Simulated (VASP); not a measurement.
Write the native input for VASP 6.6.1 that does the following.

```yaml
Task: single point
Functional: LDA
Potentials_or_basis: VASP PAW LDA potentials, release 64 (Ge_d)
Cutoff: 520 eV
k_mesh: 14 × 14 × 4
Occupations: fermi-dirac, width 0.1 eV
Spin: no spin polarisation
Dipole_correction: no
Further_INCAR_settings: ALGO = Normal; EDIFF = 1e-06; NBANDS = 36
```

The structure of Ge lies in POSCAR:

```
Ge
1.0
    3.0828742540      0.0000000000      0.0000000000
   -1.5414371270      2.6698474207      0.0000000000
    0.0000000000      0.0000000000      9.8259053531
Ge
4
Direct
    0.0000000000      0.0000000000      0.0000000000
    1.0000000000      0.0000000000      0.5000000000
    0.3333333333      0.6666666667      0.2500000000
    0.6666666667      0.3333333333      0.7500000000
```

This isn't the form of Ge at room conditions, which is diamond.

One way to write it, as run:

INCAR

```
SYSTEM = Ge
PREC = Accurate
ENCUT = 520
EDIFF = 1E-6
ISMEAR = -1
SIGMA = 0.1
LREAL = .FALSE.
LASPH = .TRUE.
NELM = 80
ALGO = Normal
ISIF = 2
LWAVE = .FALSE.
LCHARG = .FALSE.
GGA = CA
NBANDS = 36
```

KPOINTS

```
Automatic mesh
0
G
  14 14 4
  0 0 0
```

Potentials or basis: VASP PAW LDA potentials, release 64 (Ge_d).

Run with:

```console
$ cat potpaw_LDA.64/Ge_d/POTCAR > POTCAR
$ mpirun -np 1 vasp_std > vasp.out
```

Results of the run:

```yaml
Pressure: -6.8 GPa
Band_gap_on_the_k_mesh: zero (bands 28 and 29 overlap by 8.21 eV)
```

Caveat: the cell stands under tension.

Run time: 89 s on 1 thread of Intel(R) Xeon(R) 6975P-C (Granite Rapids), on a shared host, peak memory 0.26 GiB.
